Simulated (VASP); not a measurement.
# Ni2Ge (P6_3/mmc) in VASP: further runs

Runs on Ni2Ge. Level: PBEsol. Tasks: single point.

All numbers are computed with VASP 6.6.1; they aren't measurements. Logs are shortened: lines on timing, memory, paths and dates and some standing lists are left out, and cuts for length are marked.

## 1. The cell of the first run

Symmetry: P6_3/mmc, No. 194, hexagonal system. Conventional cell: a = 4.051 Å, b = 4.051 Å, c = 5.114 Å, α = 90.00°, β = 90.00°, γ = 120.00°. Within 3.1 Å of Ni (site symmetry -6m2) lie 5 Ge at 2.34 to 2.56 Å and 6 Ni at 2.67 Å. Ni (site symmetry -3m) has 8 Ni at 2.56 to 2.67 Å and 6 Ge at 2.67 Å within 3.4 Å. Ge (site symmetry -6m2) has 11 Ni at 2.34 to 2.67 Å within 3.1 Å.

## 2. Single point, PBEsol (equal strain along all axes, cell held: +2.0 %)

INCAR reads:

```
SYSTEM = Ni2Ge
ALGO     = Fast           ! electronic algorithm
EDIFF    = 1E-6           ! SCF threshold, eV
ENCUT    = 520            ! plane-wave cutoff, eV
GGA      = PS             ! functional
ISIF     = 2              ! what is computed and relaxed
ISMEAR   = 0              ! smearing method
LASPH    = .True.         ! aspherical terms in the spheres
LCHARG   = .False.        ! write CHGCAR
LREAL    = .False.        ! projectors in reciprocal space
LWAVE    = .False.        ! write WAVECAR
NBANDS   = 43             ! bands
NELM     = 80             ! most SCF steps
PREC     = Accurate       ! precision mode
SIGMA    = 0.1            ! smearing width, eV
```

KPOINTS reads:

```
k-points
0
Gamma
  12 12 8
  0 0 0
```

POSCAR reads:

```
Ni2Ge
1.0
    4.0514020970      0.0000000000      0.0000000000
   -2.0257010485      3.5086171369      0.0000000000
    0.0000000000      0.0000000000      5.1143406176
Ni Ge
4 2
Direct
    0.6666666667      0.3333333333      0.2500000000
    0.3333333333      0.6666666667      0.7500000000
    0.0000000000      0.0000000000      0.0000000000
    0.0000000000      0.0000000000      0.5000000000
    0.6666666667      0.3333333333      0.7500000000
    0.3333333333      0.6666666667      0.2500000000
```

Potentials or basis: VASP PAW PBE potentials, release 64 (Ni, Ge_d).

The run is started by

```sh
$ cat potpaw_PBE.64/Ni/POTCAR potpaw_PBE.64/Ge_d/POTCAR > POTCAR
$ mpirun -np 1 vasp_std > vasp.out
```

OUTCAR:

```text
SYSTEM = Ni2Ge
   EDIFF = 1E-6
   ENCUT = 520
   GGA = PS
   ISIF = 2
   ISMEAR = 0
   LASPH = .True.
   LREAL = .False.
   NELM = 80
   PREC = Accurate

 ion  position               nearest neighbor table
   1  0.667  0.333  0.250-   6 2.34   6 2.34   6 2.34   5 2.56   5 2.56   3 2.67   4 2.67   3 2.67
                             4 2.67   3 2.67   4 2.67
   2  0.333  0.667  0.750-   5 2.34   5 2.34   5 2.34   6 2.56   6 2.56   3 2.67   4 2.67   4 2.67
                             3 2.67   4 2.67   3 2.67
   3  0.000  0.000  0.000-   4 2.56   4 2.56   1 2.67   5 2.67   6 2.67   2 2.67   2 2.67   6 2.67
                             1 2.67   5 2.67   1 2.67   5 2.67   2 2.67   6 2.67
   4  0.000  0.000  0.500-   3 2.56   3 2.56   1 2.67   5 2.67   6 2.67   2 2.67   2 2.67   6 2.67
                             1 2.67   5 2.67   1 2.67   5 2.67   2 2.67   6 2.67
   5  0.667  0.333  0.750-   2 2.34   2 2.34   2 2.34   1 2.56   1 2.56   3 2.67   4 2.67   3 2.67
                             4 2.67   3 2.67   4 2.67
   6  0.333  0.667  0.250-   1 2.34   1 2.34   1 2.34   2 2.56   2 2.56   3 2.67   4 2.67   4 2.67
                             3 2.67   4 2.67   3 2.67

  LATTYP: Found a hexagonal cell.
 ALAT       =     4.0514020970
 C/A-ratio  =     1.2623631264

  Lattice vectors:

 A1 = (   4.0514020970,   0.0000000000,   0.0000000000)
 A2 = (  -2.0257010485,   3.5086171369,   0.0000000000)
 A3 = (   0.0000000000,   0.0000000000,   5.1143406176)

Analysis of symmetry for initial positions (statically):
=====================================================================
 Subroutine PRICEL returns:
 Original cell was already a primitive cell.

 Routine SETGRP: Setting up the symmetry group for a
 hexagonal supercell.

 Subroutine GETGRP returns: Found 24 space group operations
 (whereof 12 operations were pure point group operations)
 out of a pool of 24 trial point group operations.

The static configuration has the point symmetry D_3d.
 The point group associated with its full space group is D_6h.

Analysis of symmetry for dynamics (positions and initial velocities):
=====================================================================
 Subroutine PRICEL returns:
 Original cell was already a primitive cell.

 Routine SETGRP: Setting up the symmetry group for a
 hexagonal supercell.

 Subroutine GETGRP returns: Found 24 space group operations
 (whereof 12 operations were pure point group operations)
 out of a pool of 24 trial point group operations.

The dynamic configuration has the point symmetry D_3d.
 The point group associated with its full space group is D_6h.

 Subroutine INISYM returns: Found 24 space group operations
 (whereof 12 operations are pure point group operations),
 and found     1 'primitive' translations

----------------------------------------------------------------------------------------

                                     Primitive cell

  volume of cell :      72.6994

  direct lattice vectors                    reciprocal lattice vectors
     4.051402097  0.000000000  0.000000000     0.246828129  0.142506287  0.000000000
    -2.025701049  3.508617137  0.000000000     0.000000000  0.285012574  0.000000000
     0.000000000  0.000000000  5.114340618     0.000000000  0.000000000  0.195528627

  length of vectors
     4.051402097  4.051402097  5.114340618     0.285012574  0.285012574  0.195528627

  position of ions in fractional coordinates (direct lattice)
     0.666666667  0.333333333  0.250000000
     0.333333333  0.666666667  0.750000000
     0.000000000  0.000000000  0.000000000
     0.000000000  0.000000000  0.500000000
     0.666666667  0.333333333  0.750000000
     0.333333333  0.666666667  0.250000000

  ion indices of the primitive-cell ions
   primitive index   ion index
                 1           1
                 2           2
                 3           3
                 4           4
                 5           5
                 6           6

----------------------------------------------------------------------------------------

 KPOINTS: k-points

Automatic generation of k-mesh.
 Grid dimensions read from file:
 generate k-points for:   12   12    8

 Generating k-lattice:

  Cartesian coordinates                     Fractional coordinates (reciprocal lattice)
     0.020569011  0.011875524  0.000000000     0.083333333  0.000000000  0.000000000
     0.000000000  0.023751048  0.000000000     0.000000000  0.083333333  0.000000000
     0.000000000  0.000000000  0.024441078     0.000000000  0.000000000  0.125000000

  Length of vectors
     0.023751048  0.023751048  0.024441078

  Shift w.r.t. Gamma in fractional coordinates (k-lattice)
     0.000000000  0.000000000  0.000000000

 Subroutine IBZKPT returns following result:
 ===========================================

 Found     95 irreducible k-points:

 Following reciprocal coordinates:
            Coordinates               Weight
  0.000000  0.000000  0.000000      1.000000
  0.083333 -0.000000  0.000000      6.000000
  0.166667  0.000000  0.000000      6.000000
  0.250000  0.000000  0.000000      6.000000
  0.333333  0.000000  0.000000      6.000000
  0.416667  0.000000  0.000000      6.000000
[... 16 lines left out ...]
  0.250000  0.000000  0.125000     12.000000
  0.333333  0.000000  0.125000     12.000000
 [... further k-points ...]
   k-points           NKPTS =     95   k-points in BZ     NKDIM =     95   number of bands    NBANDS=     43
   number of dos      NEDOS =    301   number of ions     NIONS =      6
   total plane-waves  NPLWV =  36000
   dimension x,y,z NGX =    30 NGY =   30 NGZ =   40
   dimension x,y,z NGXF=    60 NGYF=   60 NGZF=   80
   ions per type =               4   2
   NGX,Y,Z   is equivalent  to a cutoff of  12.31, 12.31, 13.00 a.u.
   NGXF,Y,Z  is equivalent  to a cutoff of  24.62, 24.62, 26.00 a.u.
 SYSTEM =  Ni2Ge
   PREC   = accura    normal or accurate (medium, high low for compatibility)
   ISTART =      0    job   : 0-new  1-cont  2-samecut
   ICHARG =      2    charge: 1-file 2-atom 10-const
   ISPIN  =      1    spin polarized calculation?
   LNONCOLLINEAR =      F non collinear calculations
   LSORBIT =      F    spin-orbit coupling
   LASPH  =      T    aspherical Exc in radial PAW
   ENCUT  =  520.0 eV  38.22 Ry    6.18 a.u.   7.53  7.53  9.51*2*pi/ulx,y,z
   NELM   =     80;   NELMIN=  2; NELMDL= -5     # of ELM steps
   EDIFF  = 0.1E-05   stopping-criterion for ELM
   LREAL  =      F    real-space projection
[... 7 lines left out ...]
   TEBEG  =    0.0;   TEEND  =   0.0 temperature during run
   PSTRESS=    0.0 pullay stress
   NELECT =      68.0000    total number of electrons
   NUPDOWN=      -1.0000    fix difference up-down
   EMIN   =  10.00;   EMAX   =-10.00  energy-range for DOS
   EFERMI =   0.00;   METHOD = LEGACY
   ISMEAR =     0;   SIGMA  =   0.10  broadening in eV -4-tet -1-fermi 0-gaus
   EFERMI_NEDOS =   21; number of points for ismear=-14 and -15
   IALGO  =     68    algorithm
   IMIX   =      4    mixing-type and parameters
     AMIX     =   0.40;   BMIX     =  1.00
     AMIX_MAG =   1.60;   BMIX_MAG =  1.00
  volume/ion in A,a.u.               =      12.12        81.77
  Fermi-wavevector in a.u.,A,eV,Ry     =   1.601035  3.025517 34.875989  2.563313
  Thomas-Fermi vector in A             =   2.698077
   LORBIT       =      0    0 simple, 1 ext, 2 COOP (PROOUT), +10 PAW based schemes
   GGA     = PS    functional components
   LHFCALC =     F    Hartree Fock is set to
   AEXX    =    0.0000 exact exchange contribution
   IVDW    =     0    specifies the selected vdW correction
   LEPSILON=     F    determine dielectric tensor
   LRPA    =     F    only Hartree local field effects (RPA)
 non-spin polarized calculation
 RMM-DIIS sequential band-by-band and
 Gauss-broadening in eV      SIGMA  =   0.10
  energy-cutoff  :      520.00
  volume of cell :       72.70
 maximum number of plane-waves:      1983
   NGX = 15   NGY = 15   NGZ = 19

 number of electron      67.9999946 magnetization

 Free energy of the ion-electron system (eV)
  ---------------------------------------------------
  ext. energy  EPLUGINS =         0.00000000
  ---------------------------------------------------
  free energy    TOTEN  =       -36.34402923 eV

  energy without entropy =      -36.32306238  energy(sigma->0) =      -36.33354581

 E-fermi :   9.4458     XC(G=0): -13.1589

 val. band max:        9.4421421683   @ k =   0.1667   0.1667   0.3750
 cond. band min:       9.4496207268   @ k =   0.2500   0.1667   0.3750
 fundamental gap:      0.0074785585
 Fermi energy:         9.4458498748

 k-point     1 :       0.0000    0.0000    0.0000
  band No.  band energies     occupation
      1     -15.2770      2.00000
      2     -15.2687      2.00000
      3     -15.2472      2.00000
      4     -15.2472      2.00000
      5     -15.2202      2.00000
      6     -15.2202      2.00000
[... 35 lines left out ...]
     42      13.8145      0.00000
     43      17.9049      0.00000

 k-point     2 :       0.0833   -0.0000    0.0000
  band No.  band energies     occupation
      1     -15.2767      2.00000
      2     -15.2685      2.00000
      3     -15.2474      2.00000
      4     -15.2469      2.00000
      5     -15.2208      2.00000
      6     -15.2200      2.00000
[... 35 lines left out ...]
     42      14.2100      0.00000
     43      17.2787      0.00000

 k-point     3 :       0.1667    0.0000    0.0000
  band No.  band energies     occupation
      1     -15.2757      2.00000
      2     -15.2682      2.00000
      3     -15.2482      2.00000
      4     -15.2462      2.00000
      5     -15.2222      2.00000
      6     -15.2195      2.00000
[... 35 lines left out ...]
     42      15.8484      0.00000
     43      16.3422      0.00000

 k-point     4 :       0.2500    0.0000    0.0000
  band No.  band energies     occupation
      1     -15.2744      2.00000
      2     -15.2677      2.00000
      3     -15.2492      2.00000
      4     -15.2456      2.00000
      5     -15.2239      2.00000
      6     -15.2188      2.00000
[... 863 lines left out ...]
     42      15.7761      0.00000
     43      16.0278      0.00000

 k-point    23 :       0.2500    0.0000    0.1250
  band No.  band energies     occupation
      1     -15.2738      2.00000
      2     -15.2677      2.00000
      3     -15.2482      2.00000
      4     -15.2448      2.00000
      5     -15.2251      2.00000
      6     -15.2207      2.00000
[... 35 lines left out ...]
     42      16.1878      0.00000
     43      17.3079      0.00000

 k-point    24 :       0.3333    0.0000    0.1250
  band No.  band energies     occupation
      1     -15.2725      2.00000
      2     -15.2674      2.00000
      3     -15.2490      2.00000
      4     -15.2443      2.00000
      5     -15.2262      2.00000
      6     -15.2200      2.00000
[... 35 lines left out ...]
     42      16.7910      0.00000
     43      17.6547      0.00000

 [... further k-points ...]
[... 5 lines left out ...]
  --------------------------------------------------------------------------------------
  -------------------------------------------------------------------------------------
  Total       -5.0679398     -5.0679398     -4.3622646     -0.0000000      0.0000000      0.0000000
  in kB     -111.6891660   -111.6891660    -96.1372306     -0.0000000      0.0000000      0.0000000
  external PRESSURE =    -106.5051875 kB  Pullay stress =       0.0000000 kB

 VOLUME and BASIS-vectors are now :
 -----------------------------------------------------------------------------
  energy-cutoff  :      520.00
  volume of cell :       72.70
      direct lattice vectors                 reciprocal lattice vectors
     4.051402097  0.000000000  0.000000000     0.246828129  0.142506287  0.000000000
    -2.025701049  3.508617137  0.000000000     0.000000000  0.285012574  0.000000000
     0.000000000  0.000000000  5.114340618     0.000000000  0.000000000  0.195528627

 POSITION                                       TOTAL-FORCE (eV/Angst)
 -----------------------------------------------------------------------------------
      2.02570      1.16954      1.27859         0.000000      0.000000      0.000000
     -0.00000      2.33908      3.83576         0.000000      0.000000      0.000000
      0.00000      0.00000      0.00000        -0.000000     -0.000000      0.000000
      0.00000      0.00000      2.55717        -0.000000     -0.000000      0.000000
      2.02570      1.16954      3.83576        -0.000000     -0.000000      0.000000
     -0.00000      2.33908      1.27859        -0.000000      0.000000      0.000000
 -----------------------------------------------------------------------------------
    total drift:                               -0.000000      0.000000     -0.000000

  FREE ENERGIE OF THE ION-ELECTRON SYSTEM (eV)
  ---------------------------------------------------
  free  energy   TOTEN  =       -36.3440292305 eV

  energy  without entropy=      -36.3230623800  energy(sigma->0) =      -36.33354581
```

It took 4.5 min on 1 thread of Intel Xeon Platinum 8488C (Sapphire Rapids), shared host; peak memory 0.35 GiB.

What came out:

| Quantity | Value |
| --- | --- |
| Free energy | -36.3440 eV |
| Pressure | -10.7 GPa |
| Band gap on the k mesh | zero (bands 34 and 35 overlap by 2.50 eV) |

Stress tensor (GPa, compression positive):
```
-11.17   0.00   0.00
  0.00 -11.17   0.00
  0.00   0.00  -9.61
```

Caveat: the cell differs from its parent crystal (equal strain along all axes, cell held: +2.0 %); the cell stands under tension; the PAW data sets were made with another functional, which shifts forces and pressure a little.

## 3. Single point, PBEsol

INCAR reads:

```
SYSTEM = Ni2Ge
  ALGO = Normal
  EDIFF = 1E-7
  ENCUT = 520
  GGA = PS
  ISIF = 2
  ISMEAR = 0
  LASPH = .True.
  LCHARG = .False.
  LREAL = .False.
  LWAVE = .False.
  NBANDS = 80
  NELM = 100
  PREC = Accurate
  SIGMA = 0.15
```

KPOINTS reads:

```
k-points
0
Gamma
  14 14 5
  0 0 0
```

POSCAR reads:

```
Ni2Ge
1.0
   -3.9719628416      0.0000000000      0.0000000000
   -1.9859814208     -3.4398207237      0.0000000000
    0.0000000000      0.0000000000     10.0281188640
Ni Ge
8 4
Direct
    0.6666666667      0.6666666667      0.1250000000
    0.6666666667      0.6666666667      0.6250000000
    0.3333333333      0.3333333333      0.3750000000
    0.3333333333      0.3333333333      0.8750000000
    0.0000000000      0.0000000000      0.0000000000
    0.0000000000      0.0000000000      0.5000000000
    0.0000000000      0.0000000000      0.2500000000
    0.0000000000      0.0000000000      0.7500000000
    0.6666666667      0.6666666667      0.3750000000
    0.6666666667      0.6666666667      0.8750000000
    0.3333333333      0.3333333333      0.1250000000
    0.3333333333      0.3333333333      0.6250000000
```

Potentials or basis: VASP PAW PBE potentials, release 64 (Ni, Ge_d).

The run is started by

```sh
$ cat potpaw_PBE.64/Ni/POTCAR potpaw_PBE.64/Ge_d/POTCAR > POTCAR
$ mpirun -np 1 vasp_std > vasp.out
```

It took 10 min on 1 thread of AMD EPYC 9R45 (Zen 5), shared host; peak memory 0.62 GiB.

The run converged. Its results:

```yaml
Free_energy: -72.9884 eV
Pressure: 0.3 GPa
Band_gap_on_the_k_mesh: zero (bands 68 and 69 overlap by 2.90 eV)
```

Stress tensor (GPa, compression positive):
```
0.37 0.00 0.00
0.00 0.37 0.00
0.00 0.00 0.20
```

Levels at points of the mesh, in eV from the Fermi level:
```tsv
k point	band 66	band 67	band 68	band 69	band 70	band 71	band 72	band 73
(0.00, 0.00, 0.00)	1.44	1.44	2.19	2.74	2.74	2.91	2.91	3.20
(0.50, 0.00, 0.00)	-0.85	-0.85	-0.65	-0.52	0.69	0.91	0.91	1.78
```

Caveat: the PAW data sets were made with another functional, which shifts forces and pressure a little.
